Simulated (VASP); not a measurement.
# HfB2 (P6/mmm) in VASP: settings compared

The runs below take HfB2 through single point, relaxation of shape and atoms at fixed volume, with r2SCAN, RPBE, PBE+D4.

Everything below comes from runs of VASP 6.6.1. Logs are shortened: lines on timing, memory, paths and dates and some standing lists are left out, and cuts for length are marked.

### Step 1. The cell of the first run

Symmetry: P6/mmm, No. 191, hexagonal system. Conventional cell: a = 3.120 Å, b = 3.120 Å, c = 3.445 Å, α = 90.00°, β = 90.00°, γ = 120.00°. Hf (site symmetry 6/mmm) has 12 B at 2.49 Å and 6 Hf at 3.12 Å within 3.3 Å. Within 2.4 Å of B (site symmetry -6m2) lie 3 B at 1.80 Å.

### Step 2. Single point, r2SCAN (volume scaled by 0.98)

POSCAR

```
HfB2
1.0
    3.1197854532      0.0000000000      0.0000000000
   -1.5598927266      2.7018134568      0.0000000000
    0.0000000000      0.0000000000      3.4450327067
Hf B
1 2
Direct
    0.0000000000      0.0000000000      0.0000000000
    0.3333333333      0.6666666667      0.5000000000
    0.6666666667      0.3333333333      0.5000000000
```

INCAR.step1

```
PREC     = Accurate       # precision mode
ENCUT    = 520            # plane-wave cutoff, eV
ISMEAR   = 0              # smearing method
SIGMA    = 0.05           # smearing width, eV
LREAL    = F              # projectors in reciprocal space
LASPH    = T              # aspherical terms in the spheres
NELM     = 60             # most SCF steps
NBANDS   = 15             # bands
GGA      = PE             # functional
ALGO     = Normal         # electronic algorithm
EDIFF    = 1E-4           # SCF threshold, eV
LWAVE    = T              # write WAVECAR
LCHARG   = F              # write CHGCAR
```

INCAR.step2

```
PREC     = Accurate       # precision mode
ENCUT    = 520            # plane-wave cutoff, eV
EDIFF    = 1E-6           # SCF threshold, eV
ISMEAR   = 0              # smearing method
SIGMA    = 0.05           # smearing width, eV
LREAL    = F              # projectors in reciprocal space
LASPH    = T              # aspherical terms in the spheres
NELM     = 60             # most SCF steps
ALGO     = Normal         # electronic algorithm
ISIF     = 2              # what is computed and relaxed
LWAVE    = F              # write WAVECAR
LCHARG   = T              # write CHGCAR
METAGGA  = R2SCAN         # meta-GGA
LMIXTAU  = T            
LELF     = T              # ELF
LVHAR    = T            
NBANDS   = 15             # bands
ISTART   = 1
```

KPOINTS

```
Automatic mesh
0
Gamma
  8 8 8
```

Potentials or basis: VASP PAW PBE potentials, release 64 (Hf_pv, B).

Command:

```
$ cat potpaw_PBE.64/Hf_pv/POTCAR potpaw_PBE.64/B/POTCAR > POTCAR
$ cp INCAR.step1 INCAR
$ mpirun -np 1 vasp_std > vasp.out
$ cp INCAR.step2 INCAR
$ mpirun -np 1 vasp_std > vasp.out
```

OUTCAR:

```text
PREC = Accurate
   ENCUT = 520
   EDIFF = 1E-6
   ISMEAR = 0
   LREAL = F
   LASPH = T
   NELM = 60
   ISIF = 2
   METAGGA = R2SCAN
   ISTART = 1

 ion  position               nearest neighbor table
   1  0.000  0.000  0.000-   2 2.49   3 2.49   2 2.49   3 2.49   2 2.49   2 2.49   3 2.49   3 2.49
                             3 2.49   3 2.49   2 2.49   2 2.49
   2  0.333  0.667  0.500-   3 1.80   3 1.80   3 1.80   1 2.49   1 2.49   1 2.49   1 2.49   1 2.49
                             1 2.49
   3  0.667  0.333  0.500-   2 1.80   2 1.80   2 1.80   1 2.49   1 2.49   1 2.49   1 2.49   1 2.49
                             1 2.49

  LATTYP: Found a hexagonal cell.
 ALAT       =     3.1197854532
 C/A-ratio  =     1.1042530835

  Lattice vectors:

 A1 = (   3.1197854532,   0.0000000000,   0.0000000000)
 A2 = (  -1.5598927266,   2.7018134568,   0.0000000000)
 A3 = (   0.0000000000,   0.0000000000,   3.4450327067)

Analysis of symmetry for initial positions (statically):
=====================================================================
 Subroutine PRICEL returns:
 Original cell was already a primitive cell.

 Routine SETGRP: Setting up the symmetry group for a
 hexagonal supercell.

 Subroutine GETGRP returns: Found 24 space group operations
 (whereof 24 operations were pure point group operations)
 out of a pool of 24 trial point group operations.

The static configuration has the point symmetry D_6h.

Analysis of symmetry for dynamics (positions and initial velocities):
=====================================================================
 Subroutine PRICEL returns:
 Original cell was already a primitive cell.

 Routine SETGRP: Setting up the symmetry group for a
 hexagonal supercell.

 Subroutine GETGRP returns: Found 24 space group operations
 (whereof 24 operations were pure point group operations)
 out of a pool of 24 trial point group operations.

The dynamic configuration has the point symmetry D_6h.

 Subroutine INISYM returns: Found 24 space group operations
 (whereof 24 operations are pure point group operations),
 and found     1 'primitive' translations

----------------------------------------------------------------------------------------

                                     Primitive cell

  volume of cell :      29.0385

  direct lattice vectors                    reciprocal lattice vectors
     3.119785453  0.000000000  0.000000000     0.320534862  0.185060889  0.000000000
    -1.559892727  2.701813457  0.000000000     0.000000000  0.370121778  0.000000000
     0.000000000  0.000000000  3.445032707     0.000000000  0.000000000  0.290273006

  length of vectors
     3.119785453  3.119785453  3.445032707     0.370121778  0.370121778  0.290273006

  position of ions in fractional coordinates (direct lattice)
     0.000000000  0.000000000  0.000000000
     0.333333333  0.666666667  0.500000000
     0.666666667  0.333333333  0.500000000

  ion indices of the primitive-cell ions
   primitive index   ion index
                 1           1
                 2           2
                 3           3

----------------------------------------------------------------------------------------

 KPOINTS: Automatic mesh

Automatic generation of k-mesh.
 Grid dimensions read from file:
 generate k-points for:    8    8    8

 Generating k-lattice:

  Cartesian coordinates                     Fractional coordinates (reciprocal lattice)
     0.040066858  0.023132611  0.000000000     0.125000000 -0.000000000  0.000000000
     0.000000000  0.046265222  0.000000000     0.000000000  0.125000000  0.000000000
     0.000000000  0.000000000  0.036284126     0.000000000  0.000000000  0.125000000

  Length of vectors
     0.046265222  0.046265222  0.036284126

  Shift w.r.t. Gamma in fractional coordinates (k-lattice)
     0.000000000  0.000000000  0.000000000

 Subroutine IBZKPT returns following result:
 ===========================================

 Found     50 irreducible k-points:

 Following reciprocal coordinates:
            Coordinates               Weight
  0.000000  0.000000  0.000000      1.000000
  0.125000  0.000000  0.000000      6.000000
  0.250000  0.000000  0.000000      6.000000
  0.375000 -0.000000  0.000000      6.000000
  0.500000  0.000000  0.000000      3.000000
  0.125000  0.125000  0.000000      6.000000
[... 16 lines left out ...]
  0.250000  0.000000  0.250000     12.000000
  0.375000 -0.000000  0.250000     12.000000
 [... further k-points ...]
   k-points           NKPTS =     50   k-points in BZ     NKDIM =     50   number of bands    NBANDS=     15
   number of dos      NEDOS =    301   number of ions     NIONS =      3
   total plane-waves  NPLWV =  16128
   dimension x,y,z NGX =    24 NGY =   24 NGZ =   28
   dimension x,y,z NGXF=    48 NGYF=   48 NGZF=   56
   ions per type =               1   2
   NGX,Y,Z   is equivalent  to a cutoff of  12.79, 12.79, 13.51 a.u.
   NGXF,Y,Z  is equivalent  to a cutoff of  25.58, 25.58, 27.02 a.u.
 SYSTEM =  unknown system
   PREC   = accura    normal or accurate (medium, high low for compatibility)
   ISTART =      1    job   : 0-new  1-cont  2-samecut
   ICHARG =      0    charge: 1-file 2-atom 10-const
   ISPIN  =      1    spin polarized calculation?
   LNONCOLLINEAR =      F non collinear calculations
   LSORBIT =      F    spin-orbit coupling
   LASPH  =      T    aspherical Exc in radial PAW
   ENCUT  =  520.0 eV  38.22 Ry    6.18 a.u.   5.80  5.80  6.41*2*pi/ulx,y,z
   NELM   =     60;   NELMIN=  2; NELMDL=  0     # of ELM steps
   EDIFF  = 0.1E-05   stopping-criterion for ELM
   LREAL  =      F    real-space projection
   EDIFFG = 0.1E-04   stopping-criterion for IOM
   NSW    =      0    number of steps for IOM
   IBRION =     -1    ionic relax: 0-MD 1-quasi-New 2-CG
   NFREE  =      0    steps in history (QN), initial steepest desc. (CG)
   ISIF   =      2    stress and relaxation
   ISYM   =      2    0-nonsym 1-usesym 2-fastsym
   POTIM  = 0.5000    time-step for ionic-motion
   TEBEG  =    0.0;   TEEND  =   0.0 temperature during run
   PSTRESS=    0.0 pullay stress
   NELECT =      16.0000    total number of electrons
   NUPDOWN=      -1.0000    fix difference up-down
   EMIN   =  10.00;   EMAX   =-10.00  energy-range for DOS
   EFERMI =   0.00;   METHOD = LEGACY
   ISMEAR =     0;   SIGMA  =   0.05  broadening in eV -4-tet -1-fermi 0-gaus
   EFERMI_NEDOS =   21; number of points for ismear=-14 and -15
   IALGO  =     38    algorithm
   IMIX   =      4    mixing-type and parameters
     AMIX     =   0.40;   BMIX     =  1.00
     AMIX_MAG =   1.60;   BMIX_MAG =  1.00
  volume/ion in A,a.u.               =       9.68        65.32
  Fermi-wavevector in a.u.,A,eV,Ry     =   1.342117  2.536233 24.507872  1.801278
  Thomas-Fermi vector in A             =   2.470296
   LORBIT       =      0    0 simple, 1 ext, 2 COOP (PROOUT), +10 PAW based schemes
   METAGGA = R2SCAN    functional components
   LHFCALC =     F    Hartree Fock is set to
   AEXX    =    0.0000 exact exchange contribution
   IVDW    =     0    specifies the selected vdW correction
   LEPSILON=     F    determine dielectric tensor
   LRPA    =     F    only Hartree local field effects (RPA)
 non-spin polarized calculation
 Gauss-broadening in eV      SIGMA  =   0.05
  energy-cutoff  :      520.00
  volume of cell :       29.04
 maximum number of plane-waves:       795
 NGX is ok and might be reduce to    24
   NGX = 11   NGY = 11   NGZ = 13

 number of electron      15.9999999 magnetization

 Free energy of the ion-electron system (eV)
  ---------------------------------------------------
  ext. energy  EPLUGINS =         0.00000000
  ---------------------------------------------------
  free energy    TOTEN  =       -63.07536966 eV

  energy without entropy =      -63.07472283  energy(sigma->0) =      -63.07504624

 E-fermi :   7.9208     XC(G=0): -13.6721

 val. band max:        7.7754289024   @ k =   0.1250   0.0000   0.3750
 cond. band min:       7.9282710689   @ k =   0.1250   0.1250   0.2500
 fundamental gap:      0.1528421665
 Fermi energy:         7.9208330733

 k-point     1 :       0.0000    0.0000    0.0000
  band No.  band energies     occupation
      1     -23.8936      2.00000
      2     -23.3496      2.00000
      3     -23.3496      2.00000
      4      -6.9179      2.00000
      5       4.7539      2.00000
      6       4.7653      2.00000
      7       4.7653      2.00000
      8       4.8573      2.00000
      9      12.2475      0.00000
     10      12.2475      0.00000
     11      13.0075      0.00000
     12      13.0075      0.00000
     13      13.1137      0.00000
     14      13.1334      0.00000
     15      13.1334      0.00000

 k-point     2 :       0.1250    0.0000    0.0000
  band No.  band energies     occupation
      1     -23.8718      2.00000
      2     -23.4815      2.00000
      3     -23.3783      2.00000
      4      -6.5590      2.00000
      5       3.7879      2.00000
      6       4.5769      2.00000
      7       4.7285      2.00000
      8       5.0836      2.00000
      9      11.0671      0.00000
     10      11.9458      0.00000
     11      12.0020      0.00000
     12      12.5793      0.00000
     13      14.1647      0.00000
     14      14.6747      0.00000
     15      15.2581      0.00000

 k-point     3 :       0.2500    0.0000    0.0000
  band No.  band energies     occupation
      1     -23.8185      2.00000
      2     -23.7874      2.00000
      3     -23.4470      2.00000
      4      -5.5636      2.00000
      5       1.8339      2.00000
      6       4.0329      2.00000
      7       4.5457      2.00000
      8       5.5092      2.00000
      9      10.1560      0.00000
     10      11.4744      0.00000
     11      11.9017      0.00000
     12      12.1241      0.00000
     13      14.5459      0.00000
     14      16.1472      0.00000
     15      17.5224      0.00000
[... 343 lines left out ...]
 k-point    23 :       0.2500    0.0000    0.2500
  band No.  band energies     occupation
      1     -23.9688      2.00000
      2     -23.7655      2.00000
      3     -23.4323      2.00000
      4      -4.8583      2.00000
      5       1.4855      2.00000
      6       2.8686      2.00000
      7       4.1473      2.00000
      8       6.1551      2.00000
      9       9.4895      0.00000
     10      10.4407      0.00000
     11      13.5204      0.00000
     12      13.7792      0.00000
     13      14.1188      0.00000
     14      17.0672      0.00000
     15      18.1224      0.00000

 k-point    24 :       0.3750   -0.0000    0.2500
  band No.  band energies     occupation
      1     -24.0524      2.00000
      2     -23.9032      2.00000
      3     -23.4983      2.00000
      4      -3.7361      2.00000
      5      -0.3377      2.00000
      6       3.4712      2.00000
      7       3.5940      2.00000
      8       5.0159      2.00000
      9       9.6677      0.00000
     10      12.0063      0.00000
     11      13.4730      0.00000
     12      14.2911      0.00000
     13      15.4524      0.00000
     14      17.2191      0.00000
     15      20.1780      0.00000

 [... further k-points ...]
[... 5 lines left out ...]
  --------------------------------------------------------------------------------------
  -------------------------------------------------------------------------------------
  Total        0.8678337      0.8678337      0.8962022      0.0000000      0.0000000      0.0000000
  in kB       47.8821505     47.8821505     49.4473655      0.0000000      0.0000000      0.0000000
  external PRESSURE =      48.4038888 kB  Pullay stress =       0.0000000 kB

 VOLUME and BASIS-vectors are now :
 -----------------------------------------------------------------------------
  energy-cutoff  :      520.00
  volume of cell :       29.04
      direct lattice vectors                 reciprocal lattice vectors
     3.119785453  0.000000000  0.000000000     0.320534862  0.185060889  0.000000000
    -1.559892727  2.701813457  0.000000000     0.000000000  0.370121778  0.000000000
     0.000000000  0.000000000  3.445032707     0.000000000  0.000000000  0.290273006

 POSITION                                       TOTAL-FORCE (eV/Angst)
 -----------------------------------------------------------------------------------
      0.00000      0.00000      0.00000        -0.000000      0.000000      0.000000
     -0.00000      1.80121      1.72252         0.000000     -0.000000      0.000000
      1.55989      0.90060      1.72252        -0.000000      0.000000      0.000000
 -----------------------------------------------------------------------------------
    total drift:                               -0.000000      0.000000     -0.000000

  FREE ENERGIE OF THE ION-ELECTRON SYSTEM (eV)
  ---------------------------------------------------
  free  energy   TOTEN  =       -63.0753696588 eV

  energy  without entropy=      -63.0747228291  energy(sigma->0) =      -63.07504624
```

Run time: 53 s. Hardware: 1 thread of Intel Xeon 6975P-C, shared host; peak memory 0.17 GiB.

Results:

```
Free energy            : -63.0754 eV
Pressure               : 4.8 GPa
Band gap on the k mesh : zero (band 8 reaches 8.49 eV, above the bottom of band 9 at 7.93 eV)
```

Caveat: the PAW data sets were made with another functional, which shifts forces and pressure a little; spin-orbit coupling is left out, which moves the levels of the heavy elements.

### Step 3. Relaxation of shape and atoms at fixed volume, RPBE (volume scaled by 0.96)

INCAR

```
  PREC = Accurate
  ENCUT = 600
  EDIFF = 1E-6
  ISMEAR = 0
  SIGMA = 0.05
  LREAL = F
  LASPH = T
  NELM = 80
  ALGO = Normal
  ISIF = 4
  LWAVE = F
  LCHARG = F
  GGA = RP
  IBRION = 2
  NSW = 60
  EDIFFG = -0.01
```

KPOINTS

```
regular mesh
0
Gamma
  8 8 8
```

POSCAR

```
HfB2
1.0
    3.1241779219      0.0000000000      0.0000000000
   -1.5620889609      2.7056174463      0.0000000000
    0.0000000000      0.0000000000      3.4495972152
Hf B
1 2
Direct
    0.0000000000      0.0000000000      0.0000000000
    0.3333333333      0.6666666667      0.5000000000
    0.6666666667      0.3333333333      0.5000000000
```

Potentials or basis: VASP PAW PBE potentials, release 64 (Hf_pv, B).

Command:

```
$ cat potpaw_PBE.64/Hf_pv/POTCAR potpaw_PBE.64/B/POTCAR > POTCAR
$ mpirun -np 1 vasp_std > vasp.out
```

It took 13 s on 1 thread of Intel Xeon 6975P-C (Granite Rapids), shared host; peak memory 0.17 GiB.

It converged, with:

```
Free energy               : -25.2501 eV
Energy gained by relaxing : 0.0 meV/atom
Ionic steps               : 2
Pressure after relaxing   : 10.1 GPa
Band gap on the k mesh    : zero (band 8 reaches 8.49 eV, above the bottom of band 9 at 7.93 eV)
```

Final structure:
```xyz
3
Lattice="3.1251 0.0000 0.0000 -1.5625 2.7064 0.0000 0.0000 0.0000 3.4476" Properties=species:S:1:pos:R:3 pbc="T T T"
Hf    0.0000    0.0000    0.0000
B     0.0000    1.8043    1.7238
B     1.5625    0.9021    1.7238
```

Levels at points of the mesh, in eV from the Fermi level:
```tsv
k point	band 4	band 5	band 6	band 7	band 8	band 9	band 10	band 11	band 12
(0.00, 0.00, 0.00)	-13.91	-3.02	-2.96	-2.96	-2.75	4.15	4.15	4.85	4.85
(0.50, 0.00, 0.00)	-9.91	-9.14	-4.16	-3.48	-2.92	2.17	2.81	5.75	5.85
(0.00, 0.00, 0.50)	-11.43	-8.44	-1.22	-1.22	0.29	0.29	1.04	1.04	2.41
(0.50, 0.00, 0.50)	-10.49	-7.57	-5.06	-4.77	-2.67	4.04	4.37	6.42	7.47
```

Caveat: the PAW data sets were made with another functional, which shifts forces and pressure a little; spin-orbit coupling is left out, which moves the levels of the heavy elements.

(Continued in part 2 of 2.)
